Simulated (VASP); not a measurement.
A run of VASP 6.6.1 is set up as follows.

INCAR

```
SYSTEM = SnMo
PREC = Accurate
ENCUT = 500
EDIFF = 1E-6
ISMEAR = 0
SIGMA = 0.1
LREAL = .FALSE.
LASPH = .TRUE.
NELM = 120
ALGO = Normal
ISIF = 2
LWAVE = .FALSE.
LCHARG = .FALSE.
GGA = PE
NBANDS = 21
GGA_COMPAT = .FALSE.
```

KPOINTS

```
regular mesh
0
G
  6 6 4
  0 0 0
```

POSCAR

```
SnMo
1.0
    2.9630709007      0.0000000000      0.0000000000
   -1.4815354503      2.5660946732      0.0000000000
    0.0000000000      0.0000000000      5.5719130728
Sn Mo
1 1
Direct
    0.0000000000      0.0000000000      0.5000000000
    0.0000000000      0.0000000000      0.0000000000
```

Potentials or basis: VASP PAW PBE potentials, release 64 (Sn_d, Mo_sv).

Command:

```sh
$ cat potpaw_PBE.64/Sn_d/POTCAR potpaw_PBE.64/Mo_sv/POTCAR > POTCAR
$ mpirun -np 1 vasp_std > vasp.out
```

Task: What does it give for the band gap on the k mesh?

Result: Zero (bands 14 and 15 overlap by 1.91 eV).

Task: Estimate the pressure.

Result: 0.2 GPa.

Caveat: the k points lie up to 0.41 Å⁻¹ apart, too coarse for converged energies and pressures of a metal; spin-orbit coupling is left out, which moves the levels of the heavy elements.

Timing: the PBE single point behind this (2 atoms in its input) took 19 s on one MPI rank of Intel Xeon 8481C. The host was shared with other jobs, which can slow a run.
